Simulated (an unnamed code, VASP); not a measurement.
## In2Se: VASP beside the unnamed code

INCAR

```
SYSTEM = In2Se
ALGO = Normal
EDIFF = 1E-6
EDIFFG = -0.005
ENCUT = 600
GGA = PE
IBRION = 2
ISIF = 3
ISMEAR = -1
LASPH = .True.
LCHARG = .False.
LREAL = .False.
LWAVE = .False.
NELM = 100
NSW = 100
PREC = Accurate
SIGMA = 0.05
```

The input KPOINTS:

```
k-points
0
Gamma
  11 11 11
  0 0 0
```

POSCAR

```
In2Se
1.0
    0.0000000000      3.0941622007      3.0941622007
    3.0941622007      0.0000000000      3.0941622007
    3.0941622007      3.0941622007      0.0000000000
Se In
1 2
Direct
    0.0000000000      0.0000000000      0.0000000000
    0.2500000000      0.2500000000      0.2500000000
    0.7500000000      0.7500000000      0.7500000000
```

Input for the unnamed code:

```yaml
crystal:
  lattice:
    - [0.0, 3.0941622007, 3.0941622007]
    - [3.0941622007, 0.0, 3.0941622007]
    - [3.0941622007, 3.0941622007, 0.0]
  atoms:
    - { symbol: Se, position: [0.0, 0.0, 0.0] }
    - { symbol: In, position: [0.25, 0.25, 0.25] }
    - { symbol: In, position: [0.75, 0.75, 0.75] }
kpoints:
  mp_grid: { grid: [11, 11, 11] }
scf:
  occupations: { method: fermi_dirac, width: 0.05 }
hamiltonian:
  xc: pbe
  pseudopotentials: { kind: paw }
output:
  forces: true
  stress: true
relax:
  f_tol: 0.005
  max_steps: 80
  cell: {}
```

Alike in both runs: task relaxation of cell and atoms; functional PBE; k mesh 11 × 11 × 11; occupations fermi-dirac, width 0.05 eV; no spin polarisation.

|  | VASP | unnamed code |
| --- | --- | --- |
| version | VASP 6.6.1 | unnamed code |
| potentials or method | VASP PAW PBE potentials, release 64 (Se, In_d) | PAW with the unnamed code's default frozen-core files, scalar-relativistic |
| plane-wave cutoff (eV) | 600 | 420 |
| valence electrons in the cell | 32 | 42 |

|  | VASP | unnamed code | unnamed code less VASP |
| --- | --- | --- | --- |
| relaxed volume (Å³/atom) | 33.53 | 33.55 | +0.013 |
| relaxed length of the cell vector where the two differ most in proportion (Å) | 5.220 | 5.221 | +0.0007 |

VASP's potentials hold 32 valence electrons a cell and the unnamed code's 42, so a difference there can come from the potentials and not from the codes.

Noted on VASP's run: the volume moved by over 15 %.
